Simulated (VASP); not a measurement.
# Si3Sn2 (Pm-3m) in VASP: relaxation of cell and atoms with PBE

Aim: the relaxation of cell and atoms of Si3Sn2 with PBE.

Program: VASP 6.6.1. These are calculated values, not measurements. Logs are shortened: lines on timing, memory, paths and dates and some standing lists are left out, and cuts for length are marked.

## 1. The cell of the first run

It takes space group Pm-3m (No. 221, cubic). The conventional cell has a = 4.906 Å, b = 4.906 Å, c = 4.906 Å, α = 90.00°, β = 90.00°, γ = 90.00°. Si (site symmetry 4/mmm) has 2 Sn at 2.45 Å within 3.2 Å. Within 4.6 Å of Sn (site symmetry m-3m) lie 12 Si at 3.47 Å and 8 Sn at 4.25 Å. Within 3.2 Å of Sn (site symmetry m-3m) lie 6 Si at 2.45 Å.

The cell was generated, and may not be a known phase.

## 2. Relaxation of cell and atoms, PBE

File INCAR:

```
SYSTEM = Si3Sn2
ALGO = Normal
EDIFF = 1E-7
EDIFFG = -0.08
ENCUT = 500
GGA = PE
GGA_COMPAT = .FALSE.
IBRION = 2
ISIF = 3
ISMEAR = 0
LASPH = .TRUE.
LCHARG = .FALSE.
LREAL = .FALSE.
LWAVE = .FALSE.
NELM = 120
NELMIN = 4
NSW = 36
PREC = Accurate
SIGMA = 0.2
```

File KPOINTS:

```
k-points
0
G
  3 3 3
  0 0 0
```

File POSCAR:

```
Si3Sn2
1.0
    4.9055196400      0.0000000000      0.0000000000
    0.0000000000      4.9055196400      0.0000000000
    0.0000000000      0.0000000000      4.9055196400
Si Sn
3 2
Direct
    0.0000000000      0.5000000000      0.5000000000
    0.5000000000      0.0000000000      0.5000000000
    0.5000000000      0.5000000000      0.0000000000
    0.0000000000      0.0000000000      0.0000000000
    0.5000000000      0.5000000000      0.5000000000
```

Potentials or basis: VASP PAW PBE potentials, release 64 (Si, Sn_d).

Launch:

```bash
cat potpaw_PBE.64/Si/POTCAR potpaw_PBE.64/Sn_d/POTCAR > POTCAR
mpirun -np 1 vasp_std > vasp.out
```

OUTCAR:

```text
SYSTEM = Si3Sn2
   EDIFF = 1E-7
   EDIFFG = -0.08
   ENCUT = 500
   GGA = PE
   IBRION = 2
   ISIF = 3
   ISMEAR = 0
   LASPH = .TRUE.
   LREAL = .FALSE.
   NELM = 120
   NELMIN = 4
   NSW = 36
   PREC = Accurate

 ion  position               nearest neighbor table
   1  0.000  0.500  0.500-   5 2.45   5 2.45
   2  0.500  0.000  0.500-   5 2.45   5 2.45
   3  0.500  0.500  0.000-   5 2.45   5 2.45
   4  0.000  0.000  0.000-
   5  0.500  0.500  0.500-   1 2.45   2 2.45   3 2.45   3 2.45   2 2.45   1 2.45

  LATTYP: Found a simple cubic cell.
 ALAT       =     4.9055196400

  Lattice vectors:

 A1 = (   4.9055196400,   0.0000000000,   0.0000000000)
 A2 = (   0.0000000000,   4.9055196400,   0.0000000000)
 A3 = (   0.0000000000,   0.0000000000,   4.9055196400)

Analysis of symmetry for initial positions (statically):
=====================================================================
 Subroutine PRICEL returns:
 Original cell was already a primitive cell.

 Routine SETGRP: Setting up the symmetry group for a
 simple cubic supercell.

 Subroutine GETGRP returns: Found 48 space group operations
 (whereof 48 operations were pure point group operations)
 out of a pool of 48 trial point group operations.

The static configuration has the point symmetry O_h .

Analysis of symmetry for dynamics (positions and initial velocities):
=====================================================================
 Subroutine PRICEL returns:
 Original cell was already a primitive cell.

 Routine SETGRP: Setting up the symmetry group for a
 simple cubic supercell.

 Subroutine GETGRP returns: Found 48 space group operations
 (whereof 48 operations were pure point group operations)
 out of a pool of 48 trial point group operations.

The dynamic configuration has the point symmetry O_h .

 Subroutine INISYM returns: Found 48 space group operations
 (whereof 48 operations are pure point group operations),
 and found     1 'primitive' translations

----------------------------------------------------------------------------------------

                                     Primitive cell

  volume of cell :     118.0470

  direct lattice vectors                    reciprocal lattice vectors
     4.905519640  0.000000000  0.000000000     0.203852002  0.000000000  0.000000000
     0.000000000  4.905519640  0.000000000     0.000000000  0.203852002  0.000000000
     0.000000000  0.000000000  4.905519640     0.000000000  0.000000000  0.203852002

  length of vectors
     4.905519640  4.905519640  4.905519640     0.203852002  0.203852002  0.203852002

  position of ions in fractional coordinates (direct lattice)
     0.000000000  0.500000000  0.500000000
     0.500000000  0.000000000  0.500000000
     0.500000000  0.500000000  0.000000000
     0.000000000  0.000000000  0.000000000
     0.500000000  0.500000000  0.500000000

  ion indices of the primitive-cell ions
   primitive index   ion index
                 1           1
                 2           2
                 3           3
                 4           4
                 5           5

----------------------------------------------------------------------------------------

 KPOINTS: k-points

[... 46 lines left out ...]
   EDIFF  = 0.1E-06   stopping-criterion for ELM
   LREAL  =      F    real-space projection
   EDIFFG = -.8E-01   stopping-criterion for IOM
   NSW    =     36    number of steps for IOM
   IBRION =      2    ionic relax: 0-MD 1-quasi-New 2-CG
   NFREE  =      1    steps in history (QN), initial steepest desc. (CG)
   ISIF   =      3    stress and relaxation
   ISYM   =      2    0-nonsym 1-usesym 2-fastsym
   POTIM  = 0.5000    time-step for ionic-motion
   TEBEG  =    0.0;   TEEND  =   0.0 temperature during run
   PSTRESS=    0.0 pullay stress
   NELECT =      40.0000    total number of electrons
   NUPDOWN=      -1.0000    fix difference up-down
   EMIN   =  10.00;   EMAX   =-10.00  energy-range for DOS
   EFERMI =   0.00;   METHOD = LEGACY
   ISMEAR =     0;   SIGMA  =   0.20  broadening in eV -4-tet -1-fermi 0-gaus
   EFERMI_NEDOS =   21; number of points for ismear=-14 and -15
   IALGO  =     38    algorithm
   IMIX   =      4    mixing-type and parameters
     AMIX     =   0.40;   BMIX     =  1.00
     AMIX_MAG =   1.60;   BMIX_MAG =  1.00
  volume/ion in A,a.u.               =      23.61       159.32
  Fermi-wavevector in a.u.,A,eV,Ry     =   1.141326  2.156794 17.723298  1.302626
  Thomas-Fermi vector in A             =   2.278027
   LORBIT       =      0    0 simple, 1 ext, 2 COOP (PROOUT), +10 PAW based schemes
   GGA     = PE    functional components
   LHFCALC =     F    Hartree Fock is set to
   AEXX    =    0.0000 exact exchange contribution
   IVDW    =     0    specifies the selected vdW correction
   LEPSILON=     F    determine dielectric tensor
   LRPA    =     F    only Hartree local field effects (RPA)
 conjugate gradient relaxation of ions
 non-spin polarized calculation
 Gauss-broadening in eV      SIGMA  =   0.20
  energy-cutoff  :      500.00
  volume of cell :      118.05
 maximum number of plane-waves:      3007
 NGX is ok and might be reduce to    36

--------------------------------------- Ionic step        1  -------------------------------------------

 number of electron      39.9999987 magnetization

 Free energy of the ion-electron system (eV)
  ---------------------------------------------------
  ext. energy  EPLUGINS =         0.00000000
  ---------------------------------------------------
  free energy    TOTEN  =       -16.94584478 eV

  energy without entropy =      -16.75776079  energy(sigma->0) =      -16.85180279

------------------------ aborting loop because EDIFF is reached ----------------------------------------

  FORCE on cell =-STRESS in cart. coord.  units (eV):
  Direction    XX          YY          ZZ          XY          YZ          ZX
  --------------------------------------------------------------------------------------
  -------------------------------------------------------------------------------------
  Total        6.4057261      6.4057261      6.4057261      0.0000000      0.0000000      0.0000000
  in kB       86.9408514     86.9408514     86.9408514      0.0000000      0.0000000      0.0000000
  external PRESSURE =      86.9408514 kB  Pullay stress =       0.0000000 kB

 VOLUME and BASIS-vectors are now :
 -----------------------------------------------------------------------------
  energy-cutoff  :      500.00
  volume of cell :      118.05
      direct lattice vectors                 reciprocal lattice vectors
     4.905519640  0.000000000  0.000000000     0.203852002  0.000000000  0.000000000
     0.000000000  4.905519640  0.000000000     0.000000000  0.203852002  0.000000000
     0.000000000  0.000000000  4.905519640     0.000000000  0.000000000  0.203852002

 POSITION                                       TOTAL-FORCE (eV/Angst)
 -----------------------------------------------------------------------------------
      0.00000      2.45276      2.45276         0.000000      0.000000      0.000000
      2.45276      0.00000      2.45276         0.000000      0.000000      0.000000
      2.45276      2.45276      0.00000         0.000000      0.000000      0.000000
      0.00000      0.00000      0.00000         0.000000      0.000000      0.000000
      2.45276      2.45276      2.45276         0.000000      0.000000      0.000000
 -----------------------------------------------------------------------------------
    total drift:                                0.000000      0.000000      0.000000

  FREE ENERGIE OF THE ION-ELECTRON SYSTEM (eV)
  ---------------------------------------------------
  free  energy   TOTEN  =       -16.9458447829 eV

  energy  without entropy=      -16.7577607887  energy(sigma->0) =      -16.85180279

--------------------------------------- Ionic step        2  -------------------------------------------

 number of electron      40.0000034 magnetization

 Free energy of the ion-electron system (eV)
  ---------------------------------------------------
  ext. energy  EPLUGINS =         0.00000000
  ---------------------------------------------------
  free energy    TOTEN  =       -17.46293685 eV

  energy without entropy =      -17.29650396  energy(sigma->0) =      -17.37972041

 E-fermi :   4.7717     XC(G=0):  -9.0893

 val. band max:        4.7401692769   @ k =   0.3333   0.3333   0.0000
 cond. band min:       4.8333784032   @ k =   0.3333   0.3333   0.0000
 fundamental gap:      0.0932091263
 Fermi energy:         4.7717201186

 k-point     1 :       0.0000    0.0000    0.0000
  band No.  band energies     occupation
      1     -16.6568      2.00000
      2     -16.6568      2.00000
      3     -16.6051      2.00000
      4     -16.6051      2.00000
      5     -16.6043      2.00000
      6     -16.6043      2.00000
[... 97 lines left out ...]
     23       6.8189      0.00000
     24       7.0270      0.00000

------------------------ aborting loop because EDIFF is reached ----------------------------------------

  FORCE on cell =-STRESS in cart. coord.  units (eV):
  Direction    XX          YY          ZZ          XY          YZ          ZX
  --------------------------------------------------------------------------------------
  -------------------------------------------------------------------------------------
  Total       -0.3898781     -0.3898781     -0.3898781      0.0000000      0.0000000     -0.0000000
  in kB       -4.4202724     -4.4202724     -4.4202724      0.0000000      0.0000000     -0.0000000
  external PRESSURE =      -4.4202724 kB  Pullay stress =       0.0000000 kB

 VOLUME and BASIS-vectors are now :
 -----------------------------------------------------------------------------
  energy-cutoff  :      500.00
  volume of cell :      141.32
      direct lattice vectors                 reciprocal lattice vectors
     5.208709429 -0.000000000  0.000000000     0.191986137 -0.000000000  0.000000000
     0.000000000  5.208709429  0.000000000     0.000000000  0.191986137 -0.000000000
    -0.000000000  0.000000000  5.208709429    -0.000000000 -0.000000000  0.191986137

 POSITION                                       TOTAL-FORCE (eV/Angst)
 -----------------------------------------------------------------------------------
     -0.00000      2.60435      2.60435         0.000000     -0.000000      0.000000
      2.60435      0.00000      2.60435         0.000000     -0.000000      0.000000
      2.60435      2.60435      0.00000         0.000000     -0.000000      0.000000
      0.00000      0.00000      0.00000         0.000000     -0.000000      0.000000
      2.60435      2.60435      2.60435        -0.000000      0.000000      0.000000
 -----------------------------------------------------------------------------------
    total drift:                                0.000000      0.000000      0.000000

  FREE ENERGIE OF THE ION-ELECTRON SYSTEM (eV)
  ---------------------------------------------------
  free  energy   TOTEN  =       -17.4629368482 eV

  energy  without entropy=      -17.2965039635  energy(sigma->0) =      -17.37972041

 reached required accuracy - stopping structural energy minimisation
```

Wall time 27 s (1 thread of Intel Xeon 8481C, shared host); peak memory 0.2 GiB.

Results:

| Property | Result |
| --- | --- |
| Free energy | -17.4629 eV |
| Relaxed volume | 28.26 Å³/atom |
| Relaxed cell | a = 5.209 Å, b = 5.209 Å, c = 5.209 Å, α = 90.00°, β = 90.00°, γ = 90.00° |
| Space group after relaxing (to 0.1 Å) | Pm-3m (No. 221) |
| Energy gained by relaxing | 103.4 meV/atom |
| Ionic steps | 2 |
| Pressure after relaxing | -0.4 GPa |
| Band gap on the k mesh | zero (bands 20 and 21 overlap by 0.01 eV) |

The path:
```tsv
step	energy change (eV)	largest force (eV/Å)	pressure (GPa)	volume (Å³)
1	0.0000	0.0000	8.69	118.05
2	-0.5171	0.0000	-0.44	141.32
```

Final structure:
```xyz
5
Lattice="5.2087 0.0000 0.0000 0.0000 5.2087 0.0000 0.0000 0.0000 5.2087" Properties=species:S:1:pos:R:3 pbc="T T T"
Si    0.0000    2.6044    2.6044
Si    2.6044    0.0000    2.6044
Si    2.6044    2.6044    0.0000
Sn    0.0000    0.0000    0.0000
Sn    2.6044    2.6044    2.6044
```

Levels at points of the mesh, in eV from the Fermi level:
```csv
k point,band 16,band 17,band 18,band 19,band 20,band 21,band 22,band 23,band 24
"(0.00, 0.00, 0.00)",-4.13,-4.13,-1.23,0.07,0.07,0.07,1.03,1.03,1.03
```

Caveat: the k points lie up to 0.40 Å⁻¹ apart in the final cell; the volume moved by over 15 % at a fixed basis, so the end points are rough; semilocal functionals underestimate gaps, and a narrow one can read as zero; spin-orbit coupling is left out, which moves the levels of the heavy elements.

The gap in the log of VASP goes by the Fermi energy; the results here count the filled bands.